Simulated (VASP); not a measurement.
Here is a VASP 6.6.1 calculation.

File INCAR:

```
PREC = Accurate ; ENCUT = 400
EDIFF = 1E-6 ; ISMEAR = -1
SIGMA = 0.05 ; LREAL = Auto
LASPH = True ; NELM = 120
ALGO = Normal ; ISIF = 2
LWAVE = False ; LCHARG = False
GGA = PS ; NELECT = 266.0
ISYM = 0 ; NBANDS = 172
GGA_COMPAT = False
```

Contents of KPOINTS:

```
Automatic mesh
0
Gamma
  1 1 1
  0.25 0.25 0.25
```

Contents of POSCAR:

```
Si64Ag
1.0
   10.8655790000      0.0000000000      0.0000000000
    0.0000000000     10.8655790000      0.0000000000
    0.0000000000      0.0000000000     10.8655790000
Si Ag
64 1
Direct
    0.0033400000      0.0028700000      0.0031600000
    0.9960300000      0.9955700000      0.4966700000
    0.9960300000      0.4963900000      0.9958400000
    0.9978700000      0.5085000000      0.5087700000
    0.4968500000      0.9955700000      0.9958400000
    0.5089600000      0.9974100000      0.5087800000
    0.5089600000      0.5085000000      0.9976900000
    0.4967600000      0.4962900000      0.4965800000
    0.1290200000      0.1285500000      0.1288300000
    0.1168300000      0.1163600000      0.6277200000
    0.1168300000      0.6274400000      0.1166300000
    0.1289200000      0.6292900000      0.6295700000
    0.6279200000      0.1163500000      0.1166300000
    0.6297500000      0.1284600000      0.6295700000
    0.6297500000      0.6292900000      0.1287400000
    0.6224400000      0.6219700000      0.6222500000
    0.2513000000      0.2508300000      0.9980000000
    0.2438600000      0.2434100000      0.5144900000
    0.2494300000      0.7498100000      0.9988000000
    0.2514200000      0.7517100000      0.5005300000
    0.7502800000      0.2489600000      0.9987900000
    0.7521800000      0.2509500000      0.5005300000
    0.7521400000      0.7516800000      0.9999100000
    0.7486200000      0.7481500000      0.5004600000
    0.3819100000      0.3814500000      0.1109100000
    0.3744900000      0.3740200000      0.6274100000
    0.3743700000      0.8731300000      0.1248900000
    0.3763500000      0.8750400000      0.6266200000
    0.8736000000      0.3739100000      0.1248900000
    0.8755100000      0.3758800000      0.6266200000
    0.8771600000      0.8767000000      0.1249500000
    0.8736400000      0.8731800000      0.6255100000
    0.2513000000      0.9977200000      0.2511100000
    0.2494300000      0.9985100000      0.7500900000
    0.2438500000      0.5142100000      0.2437000000
    0.2514100000      0.5002400000      0.7520000000
    0.7502800000      0.9985100000      0.2492500000
    0.7521400000      0.9996200000      0.7519500000
    0.7521800000      0.5002400000      0.2512200000
    0.7486200000      0.5001900000      0.7484400000
    0.3819200000      0.1106300000      0.3817400000
    0.3743700000      0.1246000000      0.8734200000
    0.3744900000      0.6271300000      0.3743000000
    0.3763500000      0.6263400000      0.8753100000
    0.8736000000      0.1246000000      0.3741800000
    0.8771600000      0.1246700000      0.8769700000
    0.8755100000      0.6263400000      0.3761600000
    0.8736400000      0.6252200000      0.8734600000
    0.9982000000      0.2508400000      0.2511100000
    0.9989800000      0.2489600000      0.7500800000
    0.9989800000      0.7498100000      0.2492400000
    0.0000900000      0.7516800000      0.7519500000
    0.5147000000      0.2433900000      0.2436800000
    0.5007100000      0.2509500000      0.7519900000
    0.5007100000      0.7517100000      0.2512200000
    0.5006500000      0.7481500000      0.7484300000
    0.1111100000      0.3814500000      0.3817400000
    0.1250700000      0.3739100000      0.8734200000
    0.1250700000      0.8731300000      0.3741800000
    0.1251400000      0.8767000000      0.8769800000
    0.6276000000      0.3740200000      0.3743000000
    0.6268100000      0.3758800000      0.8753200000
    0.6268100000      0.8750400000      0.3761700000
    0.6256900000      0.8731800000      0.8734600000
    0.3129100000      0.3124100000      0.3126800000
```

Potentials or basis: VASP PAW PBE potentials, release 64 (Si, Ag).

Run with:

```bash
$ cat potpaw_PBE.64/Si/POTCAR potpaw_PBE.64/Ag/POTCAR > POTCAR
$ mpirun -np 1 vasp_std > vasp.out
```

Problem. Estimate the largest force.

Solution. 0.074 eV/Å.

Forces in eV/Å, atoms in the order of the input:
```
Si   0.043  0.043  0.042
Si   0.021  0.019  0.026
Si   0.020  0.026  0.021
Si  -0.012  0.021  0.023
Si   0.027  0.019  0.022
Si   0.022 -0.014  0.022
Si   0.021  0.020 -0.014
Si   0.025  0.024  0.023
Si  -0.023 -0.024 -0.024
Si  -0.022 -0.022  0.012
Si  -0.023  0.012 -0.021
Si  -0.026 -0.021 -0.020
Si   0.012 -0.022 -0.021
Si  -0.020 -0.026 -0.021
Si  -0.020 -0.022 -0.027
Si  -0.042 -0.042 -0.043
Si   0.042  0.043 -0.019
Si   0.007  0.005  0.003
Si   0.038  0.024  0.025
Si   0.028  0.021  0.012
Si   0.024  0.038  0.027
Si   0.021  0.027  0.012
Si   0.040  0.040  0.023
Si   0.031  0.030  0.019
Si  -0.004 -0.005 -0.004
Si  -0.046 -0.044  0.018
Si  -0.029 -0.019 -0.013
Si  -0.036 -0.024 -0.026
Si  -0.020 -0.029 -0.014
Si  -0.025 -0.035 -0.026
Si  -0.030 -0.030 -0.019
Si  -0.039 -0.040 -0.025
Si   0.043 -0.019  0.044
Si   0.037  0.027  0.024
Si   0.006  0.004  0.005
Si   0.029  0.013  0.020
Si   0.023  0.026  0.036
Si   0.039  0.025  0.041
Si   0.020  0.014  0.030
Si   0.031  0.017  0.029
Si  -0.006 -0.003 -0.006
Si  -0.029 -0.011 -0.022
Si  -0.044  0.017 -0.043
Si  -0.037 -0.026 -0.023
Si  -0.019 -0.010 -0.028
Si  -0.029 -0.020 -0.029
Si  -0.025 -0.027 -0.037
Si  -0.039 -0.022 -0.040
Si  -0.020  0.042  0.043
Si   0.027  0.038  0.025
Si   0.026  0.024  0.036
Si   0.023  0.040  0.041
Si   0.002  0.006  0.006
Si   0.012  0.028  0.022
Si   0.013  0.021  0.030
Si   0.019  0.031  0.030
Si  -0.003 -0.005 -0.006
Si  -0.013 -0.030 -0.021
Si  -0.012 -0.020 -0.027
Si  -0.020 -0.031 -0.030
Si   0.018 -0.044 -0.044
Si  -0.027 -0.036 -0.024
Si  -0.028 -0.024 -0.037
Si  -0.024 -0.040 -0.040
Ag   0.001 -0.001  0.002
```

Caveat: the cell carries a net charge on a neutralising background, which shifts energy and pressure; the PAW data sets were made with another functional, which shifts forces and pressure a little.

Cost: the PBEsol single point behind this (65 atoms in its input) took 16 min of wall time on one MPI rank of Intel Xeon Platinum 8259CL (Skylake/Cascade Lake). The host was shared with other jobs, which can slow a run.
